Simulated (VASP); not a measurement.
# Cs4Hg (R-3m) in VASP: single point with PBE

Aim: the single point of Cs4Hg with PBE.

Everything below comes from runs of VASP 6.6.1. Logs are shortened: lines on timing, memory, paths and dates and some standing lists are left out, and cuts for length are marked.

**1. The cell of the first run**

Symmetry: R-3m, No. 166, trigonal system. The conventional cell has a = 10.934 Å, b = 10.934 Å, c = 13.448 Å, α = 90.00°, β = 90.00°, γ = 120.00°. Within 5.1 Å of Cs (site symmetry 2/m) lie 2 Hg at 3.87 Å. Within 5.1 Å of Hg (site symmetry -3m) lie 6 Cs at 3.87 Å.

The cell was generated, and may not be a known phase.

**2. Single point, PBE**

INCAR reads:

```
SYSTEM = Cs4Hg
PREC = Accurate
ENCUT = 500
EDIFF = 1E-6
ISMEAR = 0
SIGMA = 0.1
LREAL = .False.
LASPH = .True.
NELM = 120
ALGO = Normal
ISIF = 2
LWAVE = .False.
LCHARG = .False.
GGA = PE
NBANDS = 32
GGA_COMPAT = .False.
```

KPOINTS reads:

```
Automatic mesh
0
Gamma
  6 6 6
  0 0 0
```

POSCAR reads:

```
Cs4Hg
1.0
    5.4669855283      3.1563655664      4.4827717284
   -5.4669855283      3.1563655664      4.4827717284
    0.0000000000     -6.3127311328      4.4827717284
Cs Hg
4 1
Direct
    0.5000000000      0.5000000000      0.0000000000
    0.0000000000      0.5000000000      0.5000000000
    0.5000000000      0.0000000000      0.5000000000
    0.0000000000      0.0000000000      0.0000000000
    0.5000000000      0.5000000000      0.5000000000
```

Potentials or basis: VASP PAW PBE potentials, release 64 (Cs_sv, Hg).

On the command line:

```sh
> cat potpaw_PBE.64/Cs_sv/POTCAR potpaw_PBE.64/Hg/POTCAR > POTCAR
> mpirun -np 1 vasp_std > vasp.out
```

OUTCAR:

```text
SYSTEM = Cs4Hg
   PREC = Accurate
   ENCUT = 500
   EDIFF = 1E-6
   ISMEAR = 0
   LREAL = .False.
   LASPH = .True.
   NELM = 120
   ISIF = 2
   GGA = PE

 ion  position               nearest neighbor table
   1  0.500  0.500  0.000-
   2  0.000  0.500  0.500-
   3  0.500  0.000  0.500-
   4  0.000  0.000  0.000-
   5  0.500  0.500  0.500-

  LATTYP: Found a trigonal (rhomboedric) cell.
 ALAT       =     7.7424683870
 COS(alpha) =     0.0028351468

  Lattice vectors:

 A1 = (   5.4669855283,   3.1563655664,   4.4827717284)
 A2 = (  -5.4669855283,   3.1563655664,   4.4827717284)
 A3 = (   0.0000000000,  -6.3127311328,   4.4827717284)

Analysis of symmetry for initial positions (statically):
=====================================================================
 Subroutine PRICEL returns:
 Original cell was already a primitive cell.

 Routine SETGRP: Setting up the symmetry group for a
 trigonal (rhombohedral) supercell.

 Subroutine GETGRP returns: Found 12 space group operations
 (whereof 12 operations were pure point group operations)
 out of a pool of 12 trial point group operations.

The static configuration has the point symmetry D_3d.

Analysis of symmetry for dynamics (positions and initial velocities):
=====================================================================
 Subroutine PRICEL returns:
 Original cell was already a primitive cell.

 Routine SETGRP: Setting up the symmetry group for a
 trigonal (rhombohedral) supercell.

 Subroutine GETGRP returns: Found 12 space group operations
 (whereof 12 operations were pure point group operations)
 out of a pool of 12 trial point group operations.

The dynamic configuration has the point symmetry D_3d.

 Subroutine INISYM returns: Found 12 space group operations
 (whereof 12 operations are pure point group operations),
 and found     1 'primitive' translations

----------------------------------------------------------------------------------------

                                     Primitive cell

  volume of cell :     464.1230

  direct lattice vectors                    reciprocal lattice vectors
     5.466985528  3.156365566  4.482771728     0.091458080  0.052803347  0.074358757
    -5.466985528  3.156365566  4.482771728    -0.091458080  0.052803347  0.074358757
     0.000000000 -6.312731133  4.482771728     0.000000000 -0.105606694  0.074358757

  length of vectors
     7.742468387  7.742468387  7.742468387     0.129158812  0.129158812  0.129158812

  position of ions in fractional coordinates (direct lattice)
     0.500000000  0.500000000  0.000000000
     1.000000000  0.500000000  0.500000000
     0.500000000  1.000000000  0.500000000
     0.000000000  0.000000000  0.000000000
     0.500000000  0.500000000  0.500000000

  ion indices of the primitive-cell ions
   primitive index   ion index
                 1           1
                 2           2
                 3           3
                 4           4
                 5           5

----------------------------------------------------------------------------------------

 KPOINTS: Automatic mesh

Automatic generation of k-mesh.
 Grid dimensions read from file:
 generate k-points for:    6    6    6

 Generating k-lattice:

  Cartesian coordinates                     Fractional coordinates (reciprocal lattice)
     0.015243013  0.008800558  0.012393126     0.166666667 -0.000000000 -0.000000000
    -0.015243013  0.008800558  0.012393126    -0.000000000  0.166666667 -0.000000000
     0.000000000 -0.017601116  0.012393126    -0.000000000 -0.000000000  0.166666667

  Length of vectors
     0.021526469  0.021526469  0.021526469

  Shift w.r.t. Gamma in fractional coordinates (k-lattice)
     0.000000000  0.000000000  0.000000000

 Subroutine IBZKPT returns following result:
 ===========================================

 Found     32 irreducible k-points:

 Following reciprocal coordinates:
            Coordinates               Weight
  0.000000  0.000000  0.000000      1.000000
  0.166667  0.000000 -0.000000      6.000000
  0.333333  0.000000  0.000000      6.000000
  0.500000  0.000000  0.000000      3.000000
  0.166667  0.166667  0.000000      6.000000
  0.333333  0.166667  0.000000     12.000000
[... 16 lines left out ...]
  0.500000  0.500000  0.166667      6.000000
 -0.333333  0.500000  0.166667     12.000000
 [... further k-points ...]
   k-points           NKPTS =     32   k-points in BZ     NKDIM =     32   number of bands    NBANDS=     32
   number of dos      NEDOS =    301   number of ions     NIONS =      5
   total plane-waves  NPLWV = 175616
   dimension x,y,z NGX =    56 NGY =   56 NGZ =   56
   dimension x,y,z NGXF=   112 NGYF=  112 NGZF=  112
   ions per type =               4   1
   NGX,Y,Z   is equivalent  to a cutoff of  12.02, 12.02, 12.02 a.u.
   NGXF,Y,Z  is equivalent  to a cutoff of  24.05, 24.05, 24.05 a.u.
 SYSTEM =  Cs4Hg
   PREC   = accura    normal or accurate (medium, high low for compatibility)
   ISTART =      0    job   : 0-new  1-cont  2-samecut
   ICHARG =      2    charge: 1-file 2-atom 10-const
   ISPIN  =      1    spin polarized calculation?
   LNONCOLLINEAR =      F non collinear calculations
   LSORBIT =      F    spin-orbit coupling
   LASPH  =      T    aspherical Exc in radial PAW
   ENCUT  =  500.0 eV  36.75 Ry    6.06 a.u.  14.12 14.12 14.12*2*pi/ulx,y,z
   NELM   =    120;   NELMIN=  2; NELMDL= -5     # of ELM steps
   EDIFF  = 0.1E-05   stopping-criterion for ELM
   LREAL  =      F    real-space projection
[... 7 lines left out ...]
   TEBEG  =    0.0;   TEEND  =   0.0 temperature during run
   PSTRESS=    0.0 pullay stress
   NELECT =      48.0000    total number of electrons
   NUPDOWN=      -1.0000    fix difference up-down
   EMIN   =  10.00;   EMAX   =-10.00  energy-range for DOS
   EFERMI =   0.00;   METHOD = LEGACY
   ISMEAR =     0;   SIGMA  =   0.10  broadening in eV -4-tet -1-fermi 0-gaus
   EFERMI_NEDOS =   21; number of points for ismear=-14 and -15
   IALGO  =     38    algorithm
   IMIX   =      4    mixing-type and parameters
     AMIX     =   0.40;   BMIX     =  1.00
     AMIX_MAG =   1.60;   BMIX_MAG =  1.00
  volume/ion in A,a.u.               =      92.82       626.41
  Fermi-wavevector in a.u.,A,eV,Ry     =   0.768442  1.452144  8.034275  0.590503
  Thomas-Fermi vector in A             =   1.869215
   LORBIT       =      0    0 simple, 1 ext, 2 COOP (PROOUT), +10 PAW based schemes
   GGA     = PE    functional components
   LHFCALC =     F    Hartree Fock is set to
   AEXX    =    0.0000 exact exchange contribution
   IVDW    =     0    specifies the selected vdW correction
   LEPSILON=     F    determine dielectric tensor
   LRPA    =     F    only Hartree local field effects (RPA)
 non-spin polarized calculation
 Gauss-broadening in eV      SIGMA  =   0.10
  energy-cutoff  :      500.00
  volume of cell :      464.12
 maximum number of plane-waves:     11836
   NGX = 29   NGY = 29   NGZ = 29

 number of electron      47.9999977 magnetization

 Free energy of the ion-electron system (eV)
  ---------------------------------------------------
  ext. energy  EPLUGINS =         0.00000000
  ---------------------------------------------------
  free energy    TOTEN  =        -4.08471288 eV

  energy without entropy =       -4.06795741  energy(sigma->0) =       -4.07633514

 E-fermi :   0.5686     XC(G=0):  -5.7712

 val. band max:        0.5375864280   @ k =   0.3333   0.0000   0.0000
 cond. band min:       0.5966086573   @ k =   0.5000   0.5000   0.3333
 fundamental gap:      0.0590222293
 Fermi energy:         0.5686424198

 k-point     1 :       0.0000    0.0000    0.0000
  band No.  band energies     occupation
      1     -23.4245      2.00000
      2     -22.9476      2.00000
      3     -22.9414      2.00000
      4     -22.9414      2.00000
      5     -10.2289      2.00000
      6     -10.2289      2.00000
[... 24 lines left out ...]
     31       1.7923      0.00000
     32       3.1731      0.00000

 k-point     2 :       0.1667    0.0000   -0.0000
  band No.  band energies     occupation
      1     -23.4245      2.00000
      2     -22.9473      2.00000
      3     -22.9418      2.00000
      4     -22.9414      2.00000
      5     -10.2283      2.00000
      6     -10.2282      2.00000
[... 24 lines left out ...]
     31       1.8516      0.00000
     32       2.8560      0.00000

 k-point     3 :       0.3333    0.0000    0.0000
  band No.  band energies     occupation
      1     -23.4245      2.00000
      2     -22.9463      2.00000
      3     -22.9427      2.00000
      4     -22.9414      2.00000
      5     -10.2272      2.00000
      6     -10.2269      2.00000
[... 24 lines left out ...]
     31       2.0167      0.00000
     32       2.4315      0.00000

 k-point     4 :       0.5000    0.0000    0.0000
  band No.  band energies     occupation
      1     -23.4245      2.00000
      2     -22.9456      2.00000
      3     -22.9434      2.00000
      4     -22.9414      2.00000
      5     -10.2266      2.00000
      6     -10.2263      2.00000
[... 24 lines left out ...]
     31       2.2275      0.00000
     32       2.3712      0.00000

 k-point     5 :       0.1667    0.1667    0.0000
  band No.  band energies     occupation
      1     -23.4245      2.00000
      2     -22.9469      2.00000
      3     -22.9419      2.00000
      4     -22.9416      2.00000
      5     -10.2288      2.00000
      6     -10.2276      2.00000
[... 584 lines left out ...]
     31       2.1169      0.00000
     32       2.2595      0.00000

 k-point    22 :      -0.1667    0.3333    0.1667
  band No.  band energies     occupation
      1     -23.4245      2.00000
      2     -22.9457      2.00000
      3     -22.9427      2.00000
      4     -22.9419      2.00000
      5     -10.2283      2.00000
      6     -10.2277      2.00000
[... 24 lines left out ...]
     31       2.0858      0.00000
     32       2.2860      0.00000

 k-point    23 :       0.5000    0.5000    0.1667
  band No.  band energies     occupation
      1     -23.4244      2.00000
      2     -22.9435      2.00000
      3     -22.9434      2.00000
      4     -22.9433      2.00000
      5     -10.2297      2.00000
      6     -10.2293      2.00000
[... 24 lines left out ...]
     31       2.1504      0.00000
     32       2.1546      0.00000

 k-point    24 :      -0.3333    0.5000    0.1667
  band No.  band energies     occupation
      1     -23.4245      2.00000
      2     -22.9443      2.00000
      3     -22.9434      2.00000
      4     -22.9426      2.00000
      5     -10.2290      2.00000
      6     -10.2285      2.00000
[... 24 lines left out ...]
     31       2.1669      0.00000
     32       2.3066      0.00000

 [... further k-points ...]

------------------------ aborting loop because EDIFF is reached ----------------------------------------

  FORCE on cell =-STRESS in cart. coord.  units (eV):
  Direction    XX          YY          ZZ          XY          YZ          ZX
  --------------------------------------------------------------------------------------
  -------------------------------------------------------------------------------------
  Total        0.0244414      0.0244414     -0.0050764      0.0000000      0.0000000      0.0000000
  in kB        0.0843728      0.0843728     -0.0175241      0.0000000      0.0000000      0.0000000
  external PRESSURE =       0.0504072 kB  Pullay stress =       0.0000000 kB

 VOLUME and BASIS-vectors are now :
 -----------------------------------------------------------------------------
  energy-cutoff  :      500.00
  volume of cell :      464.12
      direct lattice vectors                 reciprocal lattice vectors
     5.466985528  3.156365566  4.482771728     0.091458080  0.052803347  0.074358757
    -5.466985528  3.156365566  4.482771728    -0.091458080  0.052803347  0.074358757
     0.000000000 -6.312731133  4.482771728     0.000000000 -0.105606694  0.074358757

 POSITION                                       TOTAL-FORCE (eV/Angst)
 -----------------------------------------------------------------------------------
      0.00000      3.15637      4.48277         0.000000     -0.000000     -0.000000
     -2.73349     -1.57818      4.48277        -0.000000     -0.000000     -0.000000
      2.73349     -1.57818      4.48277        -0.000000      0.000000     -0.000000
      0.00000      0.00000      0.00000         0.000000      0.000000     -0.000000
      0.00000      0.00000      6.72416         0.000000     -0.000000      0.000000
 -----------------------------------------------------------------------------------
    total drift:                               -0.000000      0.000000      0.000000

  FREE ENERGIE OF THE ION-ELECTRON SYSTEM (eV)
  ---------------------------------------------------
  free  energy   TOTEN  =        -4.0847128752 eV

  energy  without entropy=       -4.0679574091  energy(sigma->0) =       -4.07633514
```

It took 5.6 min on 1 thread of Intel Xeon 8259CL, shared host; peak memory 0.67 GiB.

Results:

* Free energy: -4.0847 eV
* Pressure: 0.0 GPa
* Band gap on the k mesh: zero (bands 24 and 25 overlap by 0.82 eV)

Caveat: spin-orbit coupling is left out, which moves the levels of the heavy elements.

The gap in the log of VASP goes by the Fermi energy; the results here count the filled bands.